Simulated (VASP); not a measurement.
# GeS (Pnma) in VASP: relaxation of shape and atoms at fixed volume with PBE+D3(BJ)

Aim: the relaxation of shape and atoms at fixed volume of GeS with PBE+D3(BJ).

Everything below comes from runs of VASP 6.6.1. Logs are shortened: lines on timing, memory, paths and dates and some standing lists are left out, and cuts for length are marked.

### Step 1. The cell of the first run

It takes space group Pnma (No. 62, orthorhombic). Conventional cell: a = 10.762 Å, b = 3.716 Å, c = 4.401 Å, α = 90.00°, β = 90.00°, γ = 90.00°. Ge (site symmetry m) has 6 S at 2.49 to 3.36 Å and 2 Ge at 3.47 Å within 3.5 Å. S (site symmetry m) has 6 Ge at 2.49 to 3.36 Å within 3.4 Å.

### Step 2. Relaxation of shape and atoms at fixed volume, PBE+D3(BJ) (22.00 Å³/atom)

File INCAR:

```
SYSTEM = GeS
ALGO = Normal ; EDIFF = 1E-7
EDIFFG = -0.01 ; ENCUT = 500
GGA = PE ; GGA_COMPAT = .FALSE.
IBRION = 2 ; ISIF = 4
ISMEAR = 0 ; IVDW = 12
LASPH = .TRUE. ; LCHARG = .FALSE.
LREAL = .FALSE. ; LWAVE = .FALSE.
NELM = 120 ; NELMIN = 4
NSW = 50 ; PREC = Accurate
SIGMA = 0.02
```

File KPOINTS:

```
k-points
0
G
  4 8 6
  0 0 0
```

File POSCAR:

```
GeS
1.0
   10.7618305789      0.0000000000      0.0000000000
    0.0000000000      3.7158085444      0.0000000000
    0.0000000000      0.0000000000      4.4012383823
Ge S
4 4
Direct
    0.1244538396      0.2500000000      0.1352405821
    0.3755461604      0.7500000000      0.6352405821
    0.6244538396      0.2500000000      0.3647594179
    0.8755461604      0.7500000000      0.8647594179
    0.8493944104      0.2500000000      0.4949234731
    0.6506055896      0.7500000000     -0.0050765269
    0.3493944104      0.2500000000      1.0050765269
    0.1506055896      0.7500000000      0.5050765269
```

Potentials or basis: VASP PAW PBE potentials, release 64 (Ge_d, S).

Launch:

```
> cat potpaw_PBE.64/Ge_d/POTCAR potpaw_PBE.64/S/POTCAR > POTCAR
> mpirun -np 1 vasp_std > vasp.out
```

OUTCAR:

```text
SYSTEM = GeS
   EDIFF = 1E-7
   EDIFFG = -0.01
   ENCUT = 500
   GGA = PE
   IBRION = 2
   ISIF = 4
   ISMEAR = 0
   IVDW = 12
   LASPH = .TRUE.
   LREAL = .FALSE.
   NELM = 120
   NELMIN = 4
   NSW = 50
   PREC = Accurate
 IVDW          = 12

 ion  position               nearest neighbor table
   1  0.124  0.250  0.135-   8 2.49   8 2.49   7 2.49
   2  0.376  0.750  0.635-   7 2.49   7 2.49   8 2.49
   3  0.624  0.250  0.365-   6 2.49   6 2.49   5 2.49
   4  0.876  0.750  0.865-   5 2.49   5 2.49   6 2.49
   5  0.849  0.250  0.495-   4 2.49   4 2.49   3 2.49
   6  0.651  0.750  0.995-   3 2.49   3 2.49   4 2.49
   7  0.349  0.250  0.005-   2 2.49   2 2.49   1 2.49
   8  0.151  0.750  0.505-   1 2.49   1 2.49   2 2.49

  LATTYP: Found a simple orthorhombic cell.
 ALAT       =     3.7158085444
 B/A-ratio  =     1.1844631740
 C/A-ratio  =     2.8962284925

  Lattice vectors:

 A1 = (   0.0000000000,   3.7158085444,   0.0000000000)
 A2 = (   0.0000000000,   0.0000000000,   4.4012383823)
 A3 = (  10.7618305789,   0.0000000000,   0.0000000000)

Analysis of symmetry for initial positions (statically):
=====================================================================
 Subroutine PRICEL returns:
 Original cell was already a primitive cell.

 Routine SETGRP: Setting up the symmetry group for a
 simple orthorhombic supercell.

 Subroutine GETGRP returns: Found  8 space group operations
 (whereof  2 operations were pure point group operations)
 out of a pool of  8 trial point group operations.

The static configuration has the point symmetry S_2 .
 The point group associated with its full space group is D_2h.

Analysis of symmetry for dynamics (positions and initial velocities):
=====================================================================
 Subroutine PRICEL returns:
 Original cell was already a primitive cell.

 Routine SETGRP: Setting up the symmetry group for a
 simple orthorhombic supercell.

 Subroutine GETGRP returns: Found  8 space group operations
 (whereof  2 operations were pure point group operations)
 out of a pool of  8 trial point group operations.

The dynamic configuration has the point symmetry S_2 .
 The point group associated with its full space group is D_2h.

 Subroutine INISYM returns: Found  8 space group operations
 (whereof  2 operations are pure point group operations),
 and found     1 'primitive' translations

----------------------------------------------------------------------------------------

                                     Primitive cell

  volume of cell :     176.0007

  direct lattice vectors                    reciprocal lattice vectors
    10.761830579  0.000000000  0.000000000     0.092920994  0.000000000  0.000000000
     0.000000000  3.715808544  0.000000000     0.000000000  0.269120432  0.000000000
     0.000000000  0.000000000  4.401238382     0.000000000  0.000000000  0.227208779

  length of vectors
    10.761830579  3.715808544  4.401238382     0.092920994  0.269120432  0.227208779

  position of ions in fractional coordinates (direct lattice)
     0.124453840  0.250000000  0.135240582
     0.375546160  0.750000000  0.635240582
     0.624453840  0.250000000  0.364759418
     0.875546160  0.750000000  0.864759418
     0.849394410  0.250000000  0.494923473
     0.650605590  0.750000000  0.994923473
     0.349394410  0.250000000  0.005076527
     0.150605590  0.750000000  0.505076527

  ion indices of the primitive-cell ions
   primitive index   ion index
                 1           1
                 2           2
                 3           3
                 4           4
                 5           5
                 6           6
                 7           7
                 8           8

----------------------------------------------------------------------------------------

 KPOINTS: k-points

Automatic generation of k-mesh.
 Grid dimensions read from file:
 generate k-points for:    4    8    6

 Generating k-lattice:

  Cartesian coordinates                     Fractional coordinates (reciprocal lattice)
     0.023230249  0.000000000  0.000000000     0.250000000  0.000000000  0.000000000
     0.000000000  0.033640054  0.000000000     0.000000000  0.125000000  0.000000000
     0.000000000  0.000000000  0.037868130     0.000000000  0.000000000  0.166666667

  Length of vectors
     0.023230249  0.033640054  0.037868130

  Shift w.r.t. Gamma in fractional coordinates (k-lattice)
     0.000000000  0.000000000  0.000000000

 Subroutine IBZKPT returns following result:
 ===========================================

 Found     60 irreducible k-points:

 Following reciprocal coordinates:
            Coordinates               Weight
  0.000000  0.000000  0.000000      1.000000
  0.250000  0.000000  0.000000      2.000000
  0.500000  0.000000  0.000000      1.000000
  0.000000  0.125000  0.000000      2.000000
  0.250000  0.125000  0.000000      4.000000
  0.500000  0.125000  0.000000      2.000000
[... 16 lines left out ...]
  0.250000  0.250000  0.166667      8.000000
  0.500000  0.250000  0.166667      4.000000
 [... further k-points ...]
   k-points           NKPTS =     60   k-points in BZ     NKDIM =     60   number of bands    NBANDS=     48
   number of dos      NEDOS =    301   number of ions     NIONS =      8
   total plane-waves  NPLWV =  71680
   dimension x,y,z NGX =    80 NGY =   28 NGZ =   32
   dimension x,y,z NGXF=   160 NGYF=   56 NGZF=   64
   ions per type =               4   4
   NGX,Y,Z   is equivalent  to a cutoff of  12.36, 12.53, 12.09 a.u.
   NGXF,Y,Z  is equivalent  to a cutoff of  24.72, 25.05, 24.17 a.u.
 SYSTEM =  GeS
   PREC   = accura    normal or accurate (medium, high low for compatibility)
   ISTART =      0    job   : 0-new  1-cont  2-samecut
   ICHARG =      2    charge: 1-file 2-atom 10-const
   ISPIN  =      1    spin polarized calculation?
   LNONCOLLINEAR =      F non collinear calculations
   LSORBIT =      F    spin-orbit coupling
   LASPH  =      T    aspherical Exc in radial PAW
   ENCUT  =  500.0 eV  36.75 Ry    6.06 a.u.  19.62  6.77  8.02*2*pi/ulx,y,z
   NELM   =    120;   NELMIN=  4; NELMDL= -5     # of ELM steps
   EDIFF  = 0.1E-06   stopping-criterion for ELM
   LREAL  =      F    real-space projection
   EDIFFG = -.1E-01   stopping-criterion for IOM
   NSW    =     50    number of steps for IOM
   IBRION =      2    ionic relax: 0-MD 1-quasi-New 2-CG
   NFREE  =      1    steps in history (QN), initial steepest desc. (CG)
   ISIF   =      4    stress and relaxation
   ISYM   =      2    0-nonsym 1-usesym 2-fastsym
   POTIM  = 0.5000    time-step for ionic-motion
   TEBEG  =    0.0;   TEEND  =   0.0 temperature during run
   PSTRESS=    0.0 pullay stress
   NELECT =      80.0000    total number of electrons
   NUPDOWN=      -1.0000    fix difference up-down
   EMIN   =  10.00;   EMAX   =-10.00  energy-range for DOS
   EFERMI =   0.00;   METHOD = LEGACY
   ISMEAR =     0;   SIGMA  =   0.02  broadening in eV -4-tet -1-fermi 0-gaus
   EFERMI_NEDOS =   21; number of points for ismear=-14 and -15
   IALGO  =     38    algorithm
   IMIX   =      4    mixing-type and parameters
     AMIX     =   0.40;   BMIX     =  1.00
     AMIX_MAG =   1.60;   BMIX_MAG =  1.00
  volume/ion in A,a.u.               =      22.00       148.46
  Fermi-wavevector in a.u.,A,eV,Ry     =   1.258732  2.378659 21.557165  1.584407
  Thomas-Fermi vector in A             =   2.392327
   LORBIT       =      0    0 simple, 1 ext, 2 COOP (PROOUT), +10 PAW based schemes
   GGA     = PE    functional components
   LHFCALC =     F    Hartree Fock is set to
   AEXX    =    0.0000 exact exchange contribution
   IVDW    =    12    specifies the selected vdW correction
   LEPSILON=     F    determine dielectric tensor
   LRPA    =     F    only Hartree local field effects (RPA)
 conjugate gradient relaxation of ions
 non-spin polarized calculation
 Gauss-broadening in eV      SIGMA  =   0.02
  energy-cutoff  :      500.00
  volume of cell :      176.00
 maximum number of plane-waves:      4492
 NGX is ok and might be reduce to    80

--------------------------------------- Ionic step        1  -------------------------------------------

 number of electron      79.9999955 magnetization

 Free energy of the ion-electron system (eV)
  ---------------------------------------------------
  ext. energy  EPLUGINS =         0.00000000
  ---------------------------------------------------
  free energy    TOTEN  =       -36.62856832 eV

  energy without entropy =      -36.62856832  energy(sigma->0) =      -36.62856832

------------------------ aborting loop because EDIFF is reached ----------------------------------------

 Edisp (eV)   -2.58904

 E8    (eV) :    -1.0580

  FORCE on cell =-STRESS in cart. coord.  units (eV):
  Direction    XX          YY          ZZ          XY          YZ          ZX
  --------------------------------------------------------------------------------------
  -------------------------------------------------------------------------------------
  Total      -2.71648    -2.85507    -2.61233     0.00000    -0.00000     0.00000
  in kB     -24.72875   -25.99043   -23.78067     0.00000    -0.00000     0.00000
  external pressure =      -24.83 kB  Pullay stress =        0.00 kB
[... 211 lines left out ...]
  energy  without entropy=      -39.2317149757  energy(sigma->0) =      -39.23171498

--------------------------------------- Ionic step        6  -------------------------------------------

 number of electron      80.0000024 magnetization

 Free energy of the ion-electron system (eV)
  ---------------------------------------------------
  ext. energy  EPLUGINS =         0.00000000
  ---------------------------------------------------
  free energy    TOTEN  =       -36.64801558 eV

  energy without entropy =      -36.64801558  energy(sigma->0) =      -36.64801558

 E-fermi :   4.3411     XC(G=0):  -9.7588

 val. band max:        4.2305094953   @ k =   0.0000   0.0000   0.0000
 cond. band min:       5.5020606176   @ k =   0.0000   0.0000   0.0000
 fundamental gap:      1.2715511223
 Fermi energy:         4.3411377258

 k-point     1 :       0.0000    0.0000    0.0000
  band No.  band energies     occupation
      1     -20.1023      2.00000
      2     -20.1006      2.00000
      3     -20.0959      2.00000
      4     -20.0948      2.00000
      5     -20.0938      2.00000
      6     -20.0931      2.00000
[... 1213 lines left out ...]
     47       8.2486      0.00000
     48       8.2486      0.00000

 [... further k-points ...]

------------------------ aborting loop because EDIFF is reached ----------------------------------------

 Edisp (eV)   -2.58377

 E8    (eV) :    -1.0557

  FORCE on cell =-STRESS in cart. coord.  units (eV):
  Direction    XX          YY          ZZ          XY          YZ          ZX
  --------------------------------------------------------------------------------------
  -------------------------------------------------------------------------------------
  Total      -1.72549    -1.67666    -1.67217     0.00000     0.00000     0.00000
  in kB     -15.70756   -15.26305   -15.22214     0.00000     0.00000     0.00000
  external pressure =      -15.40 kB  Pullay stress =        0.00 kB
[... 23 lines left out ...]
  FREE ENERGIE OF THE ION-ELECTRON SYSTEM (eV)
  ---------------------------------------------------
  free  energy   TOTEN  =       -39.2317856844 eV

  energy  without entropy=      -39.2317856844  energy(sigma->0) =      -39.23178568

 reached required accuracy - stopping structural energy minimisation
```

It took 25 min on 1 thread of Oxide Virtual Turin-like, shared host; peak memory 0.47 GiB.

Results:

```
Free energy                  : -39.2318 eV
Energy gained by relaxing    : 1.8 meV/atom
Ionic steps                  : 6
Pressure after relaxing      : -1.5 GPa
Largest force after relaxing : 0.004 eV/Å
Band gap on the k mesh       : 1.27 eV
Dispersion energy per atom   : -0.323 eV
```

Forces in eV/Å, atoms in the order of the input:
```
Ge  -0.003  0.000  0.001
Ge   0.003  0.000  0.001
Ge  -0.003  0.000 -0.001
Ge   0.003  0.000 -0.001
S   -0.004  0.000  0.002
S    0.004  0.000  0.002
S   -0.004  0.000 -0.002
S    0.004  0.000 -0.002
```

The path:
```csv
step,energy change (eV),largest force (eV/Å),pressure (GPa),volume (Å³)
1,0.0000,0.1726,-2.48,176.00
2,-0.0076,0.0970,-2.17,176.00
3,-0.0116,0.0322,-1.73,176.00
4,-0.0131,0.0175,-1.67,176.00
5,-0.0141,0.0131,-1.56,176.00
6,-0.0142,0.0041,-1.54,176.00
```

Final structure:
```
Ge S
1.0
    10.79698    0.00000    0.00000
     0.00000    3.67877    0.00000
     0.00000    0.00000    4.43108
Ge S
4 4
Direct
  0.12625 0.25000 0.13763
  0.37375 0.75000 0.63763
  0.62625 0.25000 0.36237
  0.87375 0.75000 0.86237
  0.84778 0.25000 0.49737
  0.65222 0.75000 0.99737
  0.34778 0.25000 0.00263
  0.15222 0.75000 0.50263
```

Levels at points of the mesh, in eV from the valence-band top:
```tsv
k point	band 38	band 39	band 40	band 41	band 42	band 43
(0.00, 0.00, 0.00)	-0.82	-0.70	0.00	1.27	2.67	2.80
(0.50, 0.00, 0.00)	-1.73	-0.30	-0.30	2.46	2.46	2.65
(0.00, 0.50, 0.00)	-1.39	-1.04	-1.04	1.51	1.51	1.68
(0.50, 0.50, 0.00)	-1.38	-1.38	-1.38	1.81	1.81	1.81
(0.00, 0.00, 0.50)	-0.88	-0.26	-0.26	1.78	1.78	2.52
(0.50, 0.00, 0.50)	-0.70	-0.29	-0.29	1.79	1.79	2.41
(0.00, 0.50, 0.50)	-1.92	-1.17	-1.17	3.15	3.15	3.31
(0.50, 0.50, 0.50)	-1.31	-1.31	-1.31	2.97	2.97	2.97
```

A k mesh can miss the band edges.
